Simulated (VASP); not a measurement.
K3Ge: single point with PBE

The system is K3Ge.

```
CELL_PARAMETERS angstrom
0.00000 4.31101 4.31101
4.31101 0.00000 4.31101
4.31101 4.31101 0.00000
ATOMIC_POSITIONS crystal
K 0.25000 0.25000 0.25000
K 0.75000 0.75000 0.75000
K 0.50000 0.50000 0.50000
Ge 0.00000 0.00000 0.00000
```

```
Program                : VASP 6.6.1
Task                   : single point
Functional             : PBE
Potentials or basis    : VASP PAW PBE potentials, release 64 (K_sv, Ge_d)
Cutoff                 : 500 eV
k mesh                 : 1 × 1 × 5
Occupations            : gaussian, width 0.1 eV
Spin                   : collinear spin
Starting moments       : [0.05, 0.05, 0.02, 0.87] μB
Dipole correction      : no
Further INCAR settings : ALGO = Normal; EDIFF = 1e-06; NBANDS = 32; ISYM = 0
```

```
Pressure                                              : 0.5 GPa
Net moment                                            : 1.40 μB per cell
Site moments                                          : K +0.02, +0.01 (each value once); Ge +0.40 μB
Valence electrons inside the program's atomic spheres : K 7.56, 7.55 (each value once); Ge 12.16
```

Stress tensor (GPa, compression positive):
```
 0.51  0.17 -0.17
 0.17  0.51 -0.17
-0.17 -0.17  0.51
```

Levels at points of the mesh, in eV from the Fermi level:
Spin up:
```
           k point  band 19  band 20  band 21  band 22  band 23  band 24
(0.00, 0.00, 0.00)    -0.78    -0.78    -0.51    -0.45     1.95     1.95
```
Spin down:
| k point | band 18 | band 19 | band 20 | band 21 | band 22 | band 23 |
| --- | --- | --- | --- | --- | --- | --- |
| (0.00, 0.00, 0.00) | -6.91 | -0.40 | -0.12 | 0.11 | 0.12 | 2.14 |

Wall time 76 s on 1 thread of Intel Xeon 8481C (shared host), peak memory 0.39 GiB.

Caveat: the k points lie up to 1.19 Å⁻¹ apart, too coarse for converged energies, forces and pressures.
